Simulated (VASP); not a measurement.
A run of VASP 6.6.1:

Contents of POSCAR:

```
ZnS
1.0
    3.8110000000      0.0000000000      0.0000000000
   -1.9055000000      3.3004228138      0.0000000000
    0.0000000000      0.0000000000      6.2340000000
Zn S
2 2
Direct
    0.6666666667      0.3333333333      0.5000000000
    0.3333333333      0.6666666667      0.0000000000
    0.6666666667      0.3333333333      0.8850000000
    0.3333333333      0.6666666667      0.3850000000
```

File INCAR.step1:

```
SYSTEM = ZnS
PREC     = Accurate       ! precision mode
ENCUT    = 520            ! plane-wave cutoff, eV
EDIFF    = 1E-5           ! SCF threshold, eV
ISMEAR   = 0              ! smearing method
SIGMA    = 0.01           ! smearing width, eV
LREAL    = .FALSE.        ! projectors in reciprocal space
LASPH    = .TRUE.         ! aspherical terms in the spheres
NELM     = 80             ! most SCF steps
ALGO     = Normal         ! electronic algorithm
ISIF     = 2              ! what is computed and relaxed
LWAVE    = .TRUE.         ! write WAVECAR
LCHARG   = .FALSE.        ! write CHGCAR
GGA      = PE             ! functional
NBANDS   = 26             ! bands
KPAR     = 4
```

INCAR.step2

```
SYSTEM = ZnS
PREC     = Accurate       ! precision mode
ENCUT    = 520            ! plane-wave cutoff, eV
EDIFF    = 1E-6           ! SCF threshold, eV
ISMEAR   = 0              ! smearing method
SIGMA    = 0.01           ! smearing width, eV
LREAL    = .FALSE.        ! projectors in reciprocal space
LASPH    = .TRUE.         ! aspherical terms in the spheres
NELM     = 80             ! most SCF steps
ALGO     = Normal         ! electronic algorithm
ISIF     = 2              ! what is computed and relaxed
LWAVE    = .FALSE.        ! write WAVECAR
LCHARG   = .FALSE.        ! write CHGCAR
GGA      = PE             ! functional
LHFCALC  = .TRUE.         ! exact exchange
AEXX     = 0.25           ! exact-exchange fraction
PRECFOCK = Normal       
ISTART   = 1            
NBANDS   = 26             ! bands
KPAR     = 4
```

File KPOINTS:

```
regular mesh
0
G
  6 6 4
  0 0 0
```

Potentials or basis: VASP PAW PBE potentials, release 64 (Zn, S).

The run is started by

```bash
$ cat potpaw_PBE.64/Zn/POTCAR potpaw_PBE.64/S/POTCAR > POTCAR
$ cp INCAR.step1 INCAR
$ mpirun -np 4 vasp_std > vasp.out
$ cp INCAR.step2 INCAR
$ mpirun -np 4 vasp_std > vasp.out
```

Hardware: 4 MPI ranks on Intel(R) Xeon(R) 6975P-C (Granite Rapids), with other jobs on the host.

Q: How long does it take, and how much memory?

A: Run time: 35 min on 4 MPI ranks on Intel(R) Xeon(R) 6975P-C (Granite Rapids), on a shared host, peak memory 0.25 GiB a rank. Counts: k points 21.
